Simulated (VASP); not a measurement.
## Cs3Pt: single point with PBE

Cs3Pt:

```xyz
4
Lattice="5.6619 0.0000 0.0000 0.0000 5.6619 0.0000 0.0000 0.0000 5.6619" Properties=species:S:1:pos:R:3 pbc="T T T"
Cs    0.0000    0.0000    2.8309
Cs    0.0000    2.8309    0.0000
Cs    2.8309    0.0000    0.0000
Pt    2.8309    2.8309    2.8309
```

- Program: VASP 6.6.1
- Task: single point
- Functional: PBE
- Potentials or basis: VASP PAW PBE potentials, release 64 (Cs_sv, Pt)
- Cutoff: 500 eV
- k mesh: 4 × 4 × 4
- Occupations: fermi-dirac, width 0.1 eV
- Spin: no spin polarisation
- Dipole correction: no
- Further INCAR settings: ALGO = Normal; EDIFF = 1e-06; NBANDS = 26

```yaml
Pressure: 0.1 GPa
Band_gap_on_the_k_mesh: zero (an odd number of electrons rules out a gap without spin polarisation)
```

Levels at points of the mesh, in eV from the Fermi level:
```tsv
k point	band 16	band 17	band 18	band 19	band 20	band 21
(0.00, 0.00, 0.00)	-1.52	-1.52	-1.52	-1.17	1.47	1.47
(0.50, 0.00, 0.00)	-1.28	-1.28	-1.27	-0.40	0.19	1.49
(0.50, 0.50, 0.00)	-1.29	-1.29	-1.22	0.67	0.67	0.94
(0.50, 0.50, 0.50)	-1.55	-1.28	-1.28	0.95	0.95	0.95
```

It took 49 s on 1 thread of Intel(R) Xeon(R) Processor (Emerald Rapids), with other jobs on the host, peak memory 0.26 GiB.

Caveat: spin-orbit coupling is left out, which moves the levels of the heavy elements.
